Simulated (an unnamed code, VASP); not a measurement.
MgO in VASP and in the unnamed code

File INCAR:

```
PREC     = Accurate       # precision mode
ENCUT    = 600            # plane-wave cutoff, eV
EDIFF    = 1E-6           # SCF threshold, eV
ISMEAR   = 0              # smearing method
SIGMA    = 0.01           # smearing width, eV
LREAL    = False          # projectors in reciprocal space
LASPH    = True           # aspherical terms in the spheres
NELM     = 120            # most SCF steps
ALGO     = Normal         # electronic algorithm
ISIF     = 2              # what is computed and relaxed
LWAVE    = False          # write WAVECAR
LCHARG   = False          # write CHGCAR
NBANDS   = 11             # bands
GGA_COMPAT= False
```

KPOINTS

```
Automatic mesh
0
Gamma
  8 8 8
```

The input POSCAR:

```
MgO
1.0
    0.0000000000      2.0595237678      2.0929403819
    2.0595237678      0.0000000000      2.0929403819
    2.0595237678      2.0595237678      0.0000000000
Mg O
1 1
Direct
    0.0000000000      0.0000000000      0.0000000000
    0.5000000000      0.5000000000      0.5000000000
```

Input for the unnamed code:

```yaml
crystal:
  lattice:
    - [0.0, 2.0595237678, 2.0929403819]
    - [2.0595237678, 0.0, 2.0929403819]
    - [2.0595237678, 2.0595237678, 0.0]
  atoms:
    - { symbol: Mg, position: [0.0, 0.0, 0.0] }
    - { symbol: O, position: [0.5, 0.5, 0.5] }
basis:
  ecutwfc: 420
kpoints:
  mp_grid: { grid: [8, 8, 8] }
  band_path:
    path:
      - [0.0, 0.0, 0.0]
      - [0.0, 0.0, 0.0]
      - [0.0, 0.0, 0.0]
      - [0.0, 0.0, 0.0]
      - [0.0, 0.0, 0.0]
      - [0.0, 0.0, 0.0]
      - [0.0, 0.0, 0.0]
      - [0.0, 0.0, 0.0]
      - [0.0, 0.0, 0.0]
      - [0.0, 0.0, 0.0]
      - [0.0, 0.0, 0.0]
      - [0.0, 0.0, 0.0]
      - [0.0, 0.0, 0.0]
      - [0.0, 0.0, 0.0]
      - [0.0, 0.0, 0.0]
      - [0.0, 0.0, 0.0]
      - [0.0, 0.0, 0.0]
      - [0.0, 0.0, 0.0]
      - [0.0, 0.0, 0.0]
      - [0.0, 0.0, 0.0]
      - [0.0, 0.0, 0.0]
      - [0.0, 0.0, 0.0]
      - [0.0, 0.0, 0.0]
      - [0.0, 0.0, 0.0]
      - [0.0, 0.0, 0.0]
      - [0.0, 0.0, 0.0]
      - [0.3, 0.3, 0.0]
      - [0.3166666667, 0.3166666667, 0.0]
      - [0.3333333333, 0.3333333333, 0.0]
      - [0.35, 0.35, 0.0]
      - [0.3666666667, 0.3666666667, 0.0]
      - [0.3833333333, 0.3833333333, 0.0]
      - [0.4, 0.4, 0.0]
      - [0.4166666667, 0.4166666667, 0.0]
      - [0.4333333333, 0.4333333333, 0.0]
      - [0.45, 0.45, 0.0]
      - [0.4666666667, 0.4666666667, 0.0]
      - [0.4833333333, 0.4833333333, 0.0]
      - [0.5, 0.5, 0.0]
      - [0.0, 0.3, 0.3]
      - [0.0, 0.3166666667, 0.3166666667]
      - [0.0, 0.3333333333, 0.3333333333]
      - [0.0, 0.35, 0.35]
      - [0.0, 0.3666666667, 0.3666666667]
      - [0.0, 0.3833333333, 0.3833333333]
      - [0.0, 0.4, 0.4]
      - [0.0, 0.4166666667, 0.4166666667]
      - [0.0, 0.4333333333, 0.4333333333]
      - [0.0, 0.45, 0.45]
      - [0.0, 0.4666666667, 0.4666666667]
      - [0.0, 0.4833333333, 0.4833333333]
      - [0.0, 0.5, 0.5]
      - [0.5, 0.5, 0.5]
      - [0.5, 0.5, 0.5]
      - [0.5, 0.5, 0.5]
      - [0.5, 0.5, 0.5]
      - [0.5, 0.5, 0.5]
      - [0.5, 0.5, 0.5]
      - [0.5, 0.5, 0.5]
      - [0.5, 0.5, 0.5]
      - [0.5, 0.5, 0.5]
      - [0.5, 0.5, 0.5]
      - [0.5, 0.5, 0.5]
      - [0.5, 0.5, 0.5]
      - [0.5, 0.5, 0.5]
      - [0.0, 0.0, 0.5]
      - [0.0, 0.0, 0.5]
      - [0.0, 0.0, 0.5]
      - [0.0, 0.0, 0.5]
      - [0.0, 0.0, 0.5]
      - [0.0, 0.0, 0.5]
      - [0.0, 0.0, 0.5]
      - [0.0, 0.0, 0.5]
      - [0.0, 0.0, 0.5]
      - [0.0, 0.0, 0.5]
      - [0.0, 0.0, 0.5]
      - [0.0, 0.0, 0.5]
      - [0.0, 0.0, 0.5]
      - [0.5, 0.5, 0.5]
      - [0.5, 0.5, 0.5]
      - [0.5, 0.5, 0.5]
      - [0.5, 0.5, 0.5]
      - [0.5, 0.5, 0.5]
      - [0.5, 0.5, 0.5]
      - [0.5, 0.5, 0.5]
      - [0.5, 0.5, 0.5]
      - [0.5, 0.5, 0.5]
      - [0.5, 0.5, 0.5]
      - [0.5, 0.5, 0.5]
      - [0.5, 0.5, 0.5]
      - [0.5, 0.5, 0.5]
      - [0.0, 0.0, 0.5]
      - [0.0, 0.0, 0.5]
      - [0.0, 0.0, 0.5]
      - [0.0, 0.0, 0.5]
      - [0.0, 0.0, 0.5]
      - [0.0, 0.0, 0.5]
      - [0.0, 0.0, 0.5]
      - [0.0, 0.0, 0.5]
      - [0.0, 0.0, 0.5]
      - [0.0, 0.0, 0.5]
      - [0.0, 0.0, 0.5]
      - [0.0, 0.0, 0.5]
      - [0.0, 0.0, 0.5]
    npoints: 1
hamiltonian:
  xc: lda
  pseudopotentials: { kind: paw, paw: { folder: soft_1 } }
scf:
  occupations: { method: fixed }
  n_extra_bands: 5
output:
  eigenvalues: true
```

Alike in both runs: task single point; functional LDA; k mesh 8 × 8 × 8; no spin polarisation.

```csv
,VASP,unnamed code
version,VASP 6.6.1,unnamed code
potentials or method,"VASP PAW LDA potentials, release 64 (Mg, O), cutoff 600 eV","scalar-relativistic, plane waves, PAW"
occupations,"gaussian, width 0.01 eV",fixed
valence electrons in the cell,8,16
```

```csv
,VASP,unnamed code,unnamed code less VASP
gap on the k mesh at the Fermi level (eV),5.15,5.15,+0.003
least direct gap on the mesh (eV),5.15,5.15,+0.003
```

LDA's correlation is that of Perdew and Zunger in VASP and of Perdew and Wang (1992) in the unnamed code. VASP's potentials hold 8 valence electrons a cell and the unnamed code's 16, so a difference there can come from the potentials and not from the codes.

How long it took:

- unnamed code: 0.54 s of wall time on 4 threads of an Arm Neoverse V1, started by `dft run input.yaml --threads 4 --pin off --max-ram 10240MiB --backend cpu --events-out ev --progress --plain --runs-dir out`.

Each run was timed once on a host shared with other jobs, which can slow it. A run may also have computed things that aren't shown. The unnamed code was a development build. These times show the scale of the cost.
